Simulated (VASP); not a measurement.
Input of a VASP 6.6.1 run:

The input POSCAR:

```
SnC3
1.0
    1.5669476268      0.9046776341      5.1713512521
   -1.5669476268      0.9046776341      5.1713512521
    0.0000000000     -1.8093552682      5.1713512521
C Sn
3 1
Direct
    1.0142625339      0.0142625339      0.0142625339
    0.4775486065      0.4775486065      0.4775486065
    0.3833323659      0.3833323659      0.3833323659
    0.8748564938      0.8748564938      0.8748564938
```

INCAR.step1

```
SYSTEM = SnC3
ALGO = Normal
EDIFF = 1E-5
ENCUT = 660
GGA = PE
GGA_COMPAT = .FALSE.
ISMEAR = 0
LASPH = .TRUE.
LCHARG = .FALSE.
LREAL = .FALSE.
LWAVE = .TRUE.
NBANDS = 21
NELM = 120
PREC = Accurate
SIGMA = 0.001
```

INCAR.step2

```
SYSTEM = SnC3
ALGO = Normal
EDIFF = 1E-6
ENCUT = 660
GGA_COMPAT = .FALSE.
ISIF = 2
ISMEAR = 0
ISTART = 1
LASPH = .TRUE.
LCHARG = .FALSE.
LMIXTAU = .TRUE.
LREAL = .FALSE.
LWAVE = .FALSE.
METAGGA = R2SCAN
NBANDS = 21
NELM = 120
PREC = Accurate
SIGMA = 0.001
```

The input KPOINTS:

```
k-points
0
G
  6 6 6
  0 0 0
```

Potentials or basis: VASP PAW PBE potentials, release 64 (C, Sn_d).

Run with:

```sh
$ cat potpaw_PBE.64/C/POTCAR potpaw_PBE.64/Sn_d/POTCAR > POTCAR
$ cp INCAR.step1 INCAR
$ mpirun -np 1 vasp_std > vasp.out
$ cp INCAR.step2 INCAR
$ mpirun -np 1 vasp_std > vasp.out
```

Problem. Predict the pressure.

Solution. 0.1 GPa.

Problem. Predict the band gap on the k mesh.

Solution. Zero (filled and empty bands touch).

Problem. Estimate the largest force.

Solution. 0.089 eV/Å.

Forces in eV/Å, atoms in the order of the input:
```
C    0.000  0.000  0.004
C    0.000  0.000  0.089
C    0.000  0.000 -0.058
Sn   0.000  0.000 -0.034
```

Caveat: the k points lie up to 0.39 Å⁻¹ apart; semilocal functionals underestimate gaps, and a narrow one can read as zero; the PAW data sets were made with another functional, which shifts forces and pressure a little; spin-orbit coupling is left out, which moves the levels of the heavy elements.

The r2SCAN single point behind this (4 atoms in its input) took 6.3 min of wall time on one MPI rank of Intel Xeon 8481C. The host was shared with other jobs, which can slow a run.
